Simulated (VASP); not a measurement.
MgPb2N2, 5 atoms in the cell. Symmetry: P-3m1, No. 164, trigonal system. Conventional cell: a = 3.392 Å, b = 3.392 Å, c = 9.235 Å, α = 90.00°, β = 90.00°, γ = 120.00°. Within 3.1 Å of Mg (site symmetry -3m) lie 6 N at 2.34 Å. Pb (site symmetry 3m) has 3 N at 2.39 Å and 3 Mg at 3.29 Å and 6 Pb at 3.39 Å within 3.4 Å. N (site symmetry 3m) has 3 Mg at 2.34 Å and 3 Pb at 2.39 Å and 9 N at 3.22 to 3.39 Å within 3.4 Å. 

- Program: VASP 6.6.1
- Task: single point
- Functional: PBE
- Potentials or basis: VASP PAW PBE potentials, release 64 (Mg, Pb_d, N)
- Cutoff: 600 eV
- k mesh: 3 × 3 × 1
- Occupations: fermi-dirac, width 0.1 eV
- Spin: no spin polarisation
- Dipole correction: no
- Further INCAR settings: ALGO = Normal; EDIFF = 1e-06; NBANDS = 28

Potentials or basis: VASP PAW PBE potentials, release 64 (Mg, Pb_d, N).

Launch:

```sh
$ cat potpaw_PBE.64/Mg/POTCAR potpaw_PBE.64/Pb_d/POTCAR potpaw_PBE.64/N/POTCAR > POTCAR
$ mpirun -np 1 vasp_std > vasp.out
```

Hardware: 1 thread of Intel Xeon 8481C (shared host).

Problem. Estimate the wall time of this run.

Solution. Run time: 22 s on 1 thread of Intel Xeon 8481C (shared host), peak memory 0.23 GiB. Counts: scf iterations 15, k points 3.
